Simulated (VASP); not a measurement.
Here is a VASP 6.6.1 calculation.

File POSCAR:

```
In16HO24
1.0
   -5.1442825100      5.1442825100      5.1442825100
    5.1442825100     -5.1442825100      5.1442825100
    5.1442825100      5.1442825100     -5.1442825100
In O H
16 24 1
Direct
    0.2909587200      0.5339396300      0.7780828200
    0.7122865200      0.4575712700      0.2438293600
   -0.0041194500      0.4943600400      0.0006009300
   -0.0015057300     -0.0077821300      0.4969245300
    0.7500388700      0.2749503300      0.5323265500
    0.2515450400      0.7156098300      0.4624408000
    0.7866624400      0.0299643700      0.7481188300
    0.2160560300      0.9632147100      0.2479852300
    0.5362560100      0.7454233000      0.2873742000
    0.7509785800      0.7785048700      0.0349951800
    0.4955004100     -0.0096816700     -0.0073982600
    0.5267829600      0.5073326200      0.5152776800
    0.2488943300      0.2065425900      0.9618123700
    0.4646734900      0.2428093600      0.7116800700
    0.9424964400      0.2299462000      0.2002802200
    0.0357447900      0.7425564600      0.7827654800
    0.5412039000      0.7678320600      0.5457538800
    0.7806133400      0.5373044100      0.5348866400
    0.5035644800      0.2247309200      0.9565794300
    0.7710294000      0.7207160400      0.2627112700
    0.2355754200      0.4355193500      0.3910294200
    0.2707700500     -0.0046139600      0.0376105100
    0.4550026400      0.4554525300      0.2255314200
    0.9537213100      0.7226597200      0.9912401200
    0.7270133000      0.2175170300      0.2670651000
    0.9606839100      0.4983384700      0.2353875800
    0.2337839300      0.9583356800      0.5049136300
    0.0436448200      0.2652917200      0.0048707400
    0.0368299700      0.4869349400      0.7683958700
    0.7199303400      0.9796260300      0.9465709400
    0.2714881500      0.7296968600      0.2265081200
    0.9945009100      0.9479354500      0.7251901000
    0.7271608400      0.2595400200      0.7712047700
    0.2633877400      0.7440659400      0.7147654900
    0.2271558500      0.2661730900      0.7320446600
    0.4975729300      0.7658452200      0.0449995300
    0.0054010900      0.0412010700      0.2714281500
    0.7671305000      0.0317809900      0.4929396100
    0.5351492200      0.5328014200      0.7684635800
    0.4655165700      0.2246764100      0.4558601600
    0.2423250300      0.4182845000      0.2777615100
```

INCAR.step1

```
ALGO = Normal
EDIFF = 1E-5
ENCUT = 580
GGA = PE
GGA_COMPAT = F
ISIF = 2
ISMEAR = -1
LASPH = T
LREAL = Auto
LWAVE = T
NBANDS = 202
NELECT = 352.0
NELM = 120
PREC = Accurate
SIGMA = 0.01
```

INCAR.step2

```
AEXX = 0.1
ALGO = Normal
EDIFF = 1E-6
ENCUT = 580
GGA_COMPAT = F
ISIF = 2
ISMEAR = -1
ISTART = 1
LASPH = T
LCHARG = T
LELF = T
LHFCALC = T
LMIXTAU = T
LREAL = Auto
LVHAR = T
LWAVE = F
METAGGA = R2SCAN
NBANDS = 202
NELECT = 352.0
NELM = 120
PREC = Accurate
PRECFOCK = Fast
SIGMA = 0.01
```

File KPOINTS:

```
k-points
0
Gamma
  1 1 1
```

Potentials or basis: VASP PAW PBE potentials, release 64 (In_d, O, H).

The run is started by

```console
$ cat potpaw_PBE.64/In_d/POTCAR potpaw_PBE.64/O/POTCAR potpaw_PBE.64/H/POTCAR > POTCAR
$ cp INCAR.step1 INCAR
$ mpirun -np 1 vasp_gam > vasp.out
$ cp INCAR.step2 INCAR
$ mpirun -np 1 vasp_gam > vasp.out
```

(1) What does it give for the largest force?

Answers

(1) 0.431 eV/Å.

Caveat: the k points lie up to 0.86 Å⁻¹ apart, too coarse for converged energies, forces and pressures; the cell carries a net charge on a neutralising background, which shifts energy and pressure; the PAW data sets were made with another functional, which shifts forces and pressure a little.

The r2SCANh single point behind this (41 atoms in its input) needed 83 min of wall time on one MPI rank of Intel Xeon 8259CL. The host was shared, so the time is rough.
